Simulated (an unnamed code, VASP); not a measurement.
SiCl3 in VASP and in the unnamed code

INCAR

```
PREC = Accurate
ENCUT = 600
EDIFF = 1E-6
ISMEAR = 0
SIGMA = 0.1
LREAL = False
LASPH = True
NELM = 80
ALGO = Normal
ISIF = 3
LWAVE = False
LCHARG = False
GGA = PE
IBRION = 2
NSW = 90
EDIFFG = -0.04
```

Contents of KPOINTS:

```
Automatic mesh
0
Gamma
  6 6 4
```

POSCAR

```
SiCl3
1.0
    4.3853407529      0.0000000000      0.0000000000
   -2.1926703764      3.7978164962      0.0000000000
    0.0000000000      0.0000000000      6.3358049690
Si Cl
1 3
Direct
    0.0000000000      0.0000000000      0.5000000000
    0.5000000000      0.0000000000      0.4405040743
    0.0000000000      0.5000000000      0.4405040743
    0.5000000000      0.5000000000      0.4405040743
```

Input for the unnamed code:

```yaml
crystal:
  lattice:
    - [4.3853407529, 0.0, 0.0]
    - [-2.1926703764, 3.7978164962, 0.0]
    - [0.0, 0.0, 6.335804969]
  atoms:
    - { symbol: Si, position: [0.0, 0.0, 0.5] }
    - { symbol: Cl, position: [0.5, 0.0, 0.4405040743] }
    - { symbol: Cl, position: [0.0, 0.5, 0.4405040743] }
    - { symbol: Cl, position: [0.5, 0.5, 0.4405040743] }
basis:
  ecutwfc: 420
kpoints:
  mp_grid: { grid: [6, 6, 4] }
hamiltonian:
  xc: pbe
scf:
  occupations: { method: gaussian, width: 0.1 }
  lower_state_search: "off"
output:
  forces: true
  stress: true
  eigenvalues: true
relax:
  adjacent_minimum: "off"
  f_tol: 0.04
  max_steps: 70
  cell: { stress_tol: 0.4 }
```

Alike in both runs: task relaxation of cell and atoms; functional PBE; k mesh 6 × 6 × 4; occupations gaussian, width 0.1 eV; no spin polarisation.

|  | VASP | unnamed code |
| --- | --- | --- |
| version | VASP 6.6.1 | unnamed code |
| potentials or method | VASP PAW PBE potentials, release 64 (Si, Cl), cutoff 600 eV | scalar-relativistic, plane waves, PAW |
| valence electrons in the cell | 25 | 25 |

VASP gave:

| Item | Value |
| --- | --- |
| gap on the k mesh at the Fermi level, each at its own relaxed structure (eV) | none |
| relaxed volume (Å³/atom) | 42.20 |
| relaxed cell length with the largest relative difference (Å) | 6.075 |

Q: Estimate the unnamed code's values.

A: gap on the k mesh at the Fermi level, each at its own relaxed structure (eV): none; relaxed volume (Å³/atom): 46.51; relaxed cell length with the largest relative difference (Å): 6.664.

A gap of «none» marks a metal or a gap that the smearing closes. One of these differences is far larger than is usual between the two programs; its cause wasn't traced.

Noted on VASP's run: the volume moved by over 15 %.

Time and hardware:

- unnamed code: 38 s of wall time on 1 thread of an Intel Xeon 6975P-C (Granite Rapids), started by `dft run input.yaml --threads 1 --pin off --max-ram 2560MiB --backend cpu --events-out ev --progress --plain --runs-dir out`.

Each time is that of a single run on a host shared with other jobs, which can slow it. The unnamed code's time covers its whole relaxation, of 14 steps. The unnamed code was a development build.
